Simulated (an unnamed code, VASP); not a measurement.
# Two plane-wave programs on AlZnC2N2

Contents of INCAR:

```
  PREC = Accurate
  ENCUT = 520
  EDIFF = 1E-7
  ISMEAR = 0
  SIGMA = 0.1
  LREAL = F
  LASPH = T
  NELM = 150
  ALGO = Normal
  ISIF = 2
  LWAVE = F
  LCHARG = T
  ISPIN = 2
  MAGMOM = 0 0 1 1 1 1
  LORBIT = 11
  GGA = PE
  LELF = T
  LVHAR = T
  NBANDS = 30
```

KPOINTS

```
Automatic mesh
0
Gamma
  6 6 2
```

The input POSCAR:

```
AlZnC2N2
1.0
    3.1041579715      0.0000000000      0.0000000000
   -1.5520789857      2.6882796607      0.0000000000
    0.0000000000      0.0000000000      9.8571286126
Al Zn C N
1 1 2 2
Direct
    0.0000000000      0.0000000000      0.5000000000
    0.0000000000      0.0000000000      0.0000000000
    0.0000000000      0.0000000000      0.8116178666
    0.0000000000      0.0000000000      0.1883821334
    0.0000000000      0.0000000000      0.6925359817
    0.0000000000      0.0000000000      0.3074640183
```

Input for the unnamed code:

```yaml
crystal:
  lattice:
    - [3.1041579715, 0.0, 0.0]
    - [-1.5520789857, 2.6882796607, 0.0]
    - [0.0, 0.0, 9.8571286126]
  atoms:
    - { symbol: Al, position: [0.0, 0.0, 0.5] }
    - { symbol: Zn, position: [0.0, 0.0, 0.0] }
    - { symbol: C, position: [0.0, 0.0, 0.8116178666], spin: 1.0 }
    - { symbol: C, position: [0.0, 0.0, 0.1883821334], spin: 1.0 }
    - { symbol: "N", position: [0.0, 0.0, 0.6925359817], spin: 1.0 }
    - { symbol: "N", position: [0.0, 0.0, 0.3074640183], spin: 1.0 }
basis:
  ecutwfc: 420
kpoints:
  mp_grid: { grid: [6, 6, 2] }
hamiltonian:
  xc: pbe
scf:
  occupations: { method: gaussian, width: 0.1 }
  lower_state_search: "off"
output:
  forces: true
  stress: true
  eigenvalues: true
  populations: true
magnetization:
  spin_polarized: true
```

Alike in both runs: task single point; functional PBE; k mesh 6 × 6 × 2; occupations gaussian, width 0.1 eV; collinear spin.

```csv
,VASP,unnamed code
version,VASP 6.6.1,unnamed code
potentials or method,"VASP PAW PBE potentials, release 64 (Al, Zn, C, N)","scalar-relativistic, plane waves, PAW"
plane-wave cutoff (eV),520,420
valence electrons in the cell,33,33
```

VASP gave:

| Quantity | Value |
| --- | --- |
| gap on the k mesh at the Fermi level (eV) | none |
| pressure (GPa) | 0.5 |
| traceless stress, the component that is largest in VASP (GPa) | 1.21 |
| rms of the force components (eV/Å) | 0.155 |
| net moment per atom (μB) | 0.00 |

Problem. What did the unnamed code give for the same quantities?

Solution. gap on the k mesh at the Fermi level (eV): none; pressure (GPa): 0.0; traceless stress, the component that is largest in VASP (GPa): -0.01; rms of the force components (eV/Å): 0.002; net moment per atom (μB): 0.00.

Atom by atom the forces differ by 0.156 eV/Å (rms over components). A gap of «none» marks a metal or a gap that the smearing closes. The functional is the same, so the differences come from potentials, cutoffs and numerics. The unnamed code's warnings: seeded moment not kept.

The k mesh is coarse, so the values compare programs but aren't converged. Noted on VASP's run: the standard files for N, O and F lose accuracy on very short bonds.

Time and hardware:

|  | unnamed code | VASP |
| --- | --- | --- |
| wall time | 5.3 s | not given |
| run on | 1 thread | 1 core |
| processor | AMD EPYC 7B13 (Zen 3) | Intel Xeon 6975P-C (Granite Rapids) |
| launch command | `dft run input.yaml --threads 1 --pin off --max-ram 2560MiB --backend cpu --events-out ev --progress --plain --runs-dir out` | `mpirun -np 1 vasp_std > vasp.out` |

Each run was timed once on a shared host, so it is rough. A run may also have computed things that aren't shown. The unnamed code was a development build.
